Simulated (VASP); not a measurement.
# MgSe (Imm2) in VASP: notebook, part 2 of 2

VASP 6.6.1. The steps go on from the part before.

## 4. Single point, PBEsol

The input, INCAR:

```
SYSTEM = MgSe
ALGO = Normal
EDIFF = 1E-6
ENCUT = 600
GGA = PS
GGA_COMPAT = .False.
ISIF = 2
ISMEAR = 0
LASPH = .True.
LCHARG = .True.
LELF = .True.
LREAL = .False.
LVHAR = .True.
LWAVE = .False.
NBANDS = 11
NELM = 120
PREC = Accurate
SIGMA = 0.01
```

The input, KPOINTS:

```
k-points
0
Gamma
  6 6 6
  0 0 0
```

The input, POSCAR:

```
MgSe
1.0
   -0.0286650961      2.9695515204      2.9982166166
    2.9695515204     -0.0286650961      2.9982166166
    2.9408864243      2.9408864243      0.0000000000
Mg Se
1 1
Direct
   -0.0018028587     -0.0018028587      0.0018028587
    0.2518028587      0.2518028587      0.2481971413
```

Potentials or basis: VASP PAW PBE potentials, release 64 (Mg, Se).

Started as:

```console
$ cat potpaw_PBE.64/Mg/POTCAR potpaw_PBE.64/Se/POTCAR > POTCAR
$ mpirun -np 1 vasp_std > vasp.out
```

OUTCAR:

```text
SYSTEM = MgSe
   EDIFF = 1E-6
   ENCUT = 600
   GGA = PS
   ISIF = 2
   ISMEAR = 0
   LASPH = .True.
   LREAL = .False.
   NELM = 120
   PREC = Accurate

 ion  position               nearest neighbor table
   1  0.998  0.998  0.002-   2 2.58   2 2.58   2 2.58   2 2.58
   2  0.252  0.252  0.248-   1 2.58   1 2.58   1 2.58   1 2.58

  LATTYP: Found a body centered orthorhombic cell.
 ALAT       =     4.1590414666
 B/A-ratio  =     1.0194941878
 C/A-ratio  =     1.4417825072

  Lattice vectors:

 A1 = (   0.0286650961,  -2.9695515204,  -2.9982166166)
 A2 = (  -0.0286650961,   2.9695515204,  -2.9982166166)
 A3 = (   2.9695515204,  -0.0286650961,   2.9982166166)

Analysis of symmetry for initial positions (statically):
=====================================================================
 Subroutine PRICEL returns:
 Original cell was already a primitive cell.

 Routine SETGRP: Setting up the symmetry group for a
 body centered orthorhombic supercell.

 Subroutine GETGRP returns: Found  4 space group operations
 (whereof  4 operations were pure point group operations)
 out of a pool of  8 trial point group operations.

The static configuration has the point symmetry C_2v.

Analysis of symmetry for dynamics (positions and initial velocities):
=====================================================================
 Subroutine PRICEL returns:
 Original cell was already a primitive cell.

 Routine SETGRP: Setting up the symmetry group for a
 body centered orthorhombic supercell.

 Subroutine GETGRP returns: Found  4 space group operations
 (whereof  4 operations were pure point group operations)
 out of a pool of  8 trial point group operations.

The dynamic configuration has the point symmetry C_2v.

 Subroutine INISYM returns: Found  4 space group operations
 (whereof  4 operations are pure point group operations),
 and found     1 'primitive' translations

[... 122 lines left out ...]
   IVDW    =     0    specifies the selected vdW correction
   LEPSILON=     F    determine dielectric tensor
   LRPA    =     F    only Hartree local field effects (RPA)
 non-spin polarized calculation
 Gauss-broadening in eV      SIGMA  =   0.01
  energy-cutoff  :      600.00
  volume of cell :       52.87
 maximum number of plane-waves:      1791
 NGX is ok and might be reduce to    36
   NGX = 17   NGY = 17   NGZ = 17

 number of electron       8.0000000 magnetization

 Free energy of the ion-electron system (eV)
  ---------------------------------------------------
  ext. energy  EPLUGINS =         0.00000000
  ---------------------------------------------------
  free energy    TOTEN  =        -8.00250061 eV

  energy without entropy =       -8.00250061  energy(sigma->0) =       -8.00250061

 E-fermi :   0.7013     XC(G=0):  -8.3328

 val. band max:        0.6192489715   @ k =   0.0000   0.0000   0.0000
 cond. band min:       3.0228435878   @ k =   0.0000   0.0000   0.0000
 fundamental gap:      2.4035946163
 Fermi energy:         0.7013470102

 k-point     1 :       0.0000    0.0000    0.0000
  band No.  band energies     occupation
      1     -11.0562      2.00000
      2       0.5014      2.00000
      3       0.5310      2.00000
      4       0.6192      2.00000
      5       3.0228      0.00000
      6       7.4751      0.00000
      7       7.5924      0.00000
      8       7.7146      0.00000
      9      10.6983      0.00000
     10      10.8662      0.00000
     11      12.0477      0.00000
[... 309 lines left out ...]
 k-point    24 :       0.5000    0.5000    0.1667
  band No.  band energies     occupation
      1     -10.3737      2.00000
      2      -2.2158      2.00000
      3      -0.8509      2.00000
      4      -0.4491      2.00000
      5       4.4818      0.00000
      6       6.2909      0.00000
      7       9.1611      0.00000
      8      10.0875      0.00000
      9      11.2681      0.00000
     10      13.3580      0.00000
     11      14.1914      0.00000

 [... further k-points ...]

------------------------ aborting loop because EDIFF is reached ----------------------------------------

  FORCE on cell =-STRESS in cart. coord.  units (eV):
  Direction    XX          YY          ZZ          XY          YZ          ZX
  --------------------------------------------------------------------------------------
  -------------------------------------------------------------------------------------
  Total       -0.1454863     -0.1454863     -0.2057294      0.1471650      0.0000000      0.0000000
  in kB       -4.4085776     -4.4085776     -6.2340837      4.4594467      0.0000000      0.0000000
  external PRESSURE =      -5.0170796 kB  Pullay stress =       0.0000000 kB

 VOLUME and BASIS-vectors are now :
 -----------------------------------------------------------------------------
  energy-cutoff  :      600.00
  volume of cell :       52.87
      direct lattice vectors                 reciprocal lattice vectors
    -0.028665096  2.969551520  2.998216617    -0.166765802  0.166765802  0.166765802
     2.969551520 -0.028665096  2.998216617     0.166765802 -0.166765802  0.166765802
     2.940886424  2.940886424  0.000000000     0.170016766  0.170016766 -0.166765802

 POSITION                                       TOTAL-FORCE (eV/Angst)
 -----------------------------------------------------------------------------------
      2.94089      2.94089      5.98562         0.000000      0.000000     -0.000244
      1.47044      1.47044      1.50992         0.000000     -0.000000      0.000244
 -----------------------------------------------------------------------------------
    total drift:                               -0.000000     -0.000000     -0.000038

  FREE ENERGIE OF THE ION-ELECTRON SYSTEM (eV)
  ---------------------------------------------------
  free  energy   TOTEN  =        -8.0025006112 eV

  energy  without entropy=       -8.0025006112  energy(sigma->0) =       -8.00250061
```

OSZICAR:

```text
N       E                     dE             d eps       ncg     rms          rms(c)
DAV:   1     0.272217615151E+02    0.27222E+02   -0.34508E+03  1012   0.632E+02
DAV:   2    -0.617620319606E+01   -0.33398E+02   -0.32400E+02  1212   0.980E+01
DAV:   3    -0.835259986584E+01   -0.21764E+01   -0.21729E+01  1254   0.273E+01
DAV:   4    -0.836780073463E+01   -0.15201E-01   -0.15200E-01  1188   0.271E+00
DAV:   5    -0.836792400379E+01   -0.12327E-03   -0.12327E-03  1205   0.243E-01    0.291E+00
DAV:   6    -0.804344907255E+01    0.32447E+00   -0.66329E-01  1120   0.283E+00    0.173E+00
DAV:   7    -0.800139539888E+01    0.42054E-01   -0.23886E-01  1150   0.181E+00    0.946E-01
DAV:   8    -0.800272893822E+01   -0.13335E-02   -0.10529E-02  1171   0.520E-01    0.337E-01
DAV:   9    -0.800246056587E+01    0.26837E-03   -0.57815E-04  1204   0.112E-01    0.171E-01
DAV:  10    -0.800249855524E+01   -0.37989E-04   -0.35322E-04  1147   0.766E-02    0.193E-02
DAV:  11    -0.800250007794E+01   -0.15227E-05   -0.22190E-05  1195   0.192E-02    0.188E-02
DAV:  12    -0.800250061117E+01   -0.53323E-06   -0.15951E-06  1189   0.607E-03
   1 F= -.80025006E+01 E0= -.80025006E+01  d E =-.139682E-33
```

stdout:

```text
POSCAR found type information on POSCAR MgSe
 POSCAR found :  2 types and       2 ions
 scaLAPACK will be used
 -----------------------------------------------------------------------------
|                                                                             |
|                                                                             |
|     You enforced a specific xc type in the INCAR file but a different       |
|     I HOPE YOU KNOW WHAT YOU ARE DOING!                                     |
|                                                                             |
 -----------------------------------------------------------------------------

 LDA part: xc-table for (Slater+PW92), standard interpolation
 POSCAR, INCAR and KPOINTS ok, starting setup
 FFT: planning ... GRIDC
 FFT: planning ... GRID_SOFT
 FFT: planning ... GRID
 WAVECAR not read
 entering main loop
```

Run time: 36 s. Hardware: 1 thread of AMD EPYC 7R43 (Zen 3), shared host; peak memory 0.19 GiB.

What came out:

```yaml
Free_energy: -8.0025 eV
Pressure: -0.5 GPa
Band_gap_on_the_k_mesh: 2.40 eV
```

Stress tensor (GPa, compression positive):
```
-0.44  0.45  0.00
 0.45 -0.44  0.00
 0.00  0.00 -0.62
```

Caveat: the PAW data sets were made with another functional, which shifts forces and pressure a little.
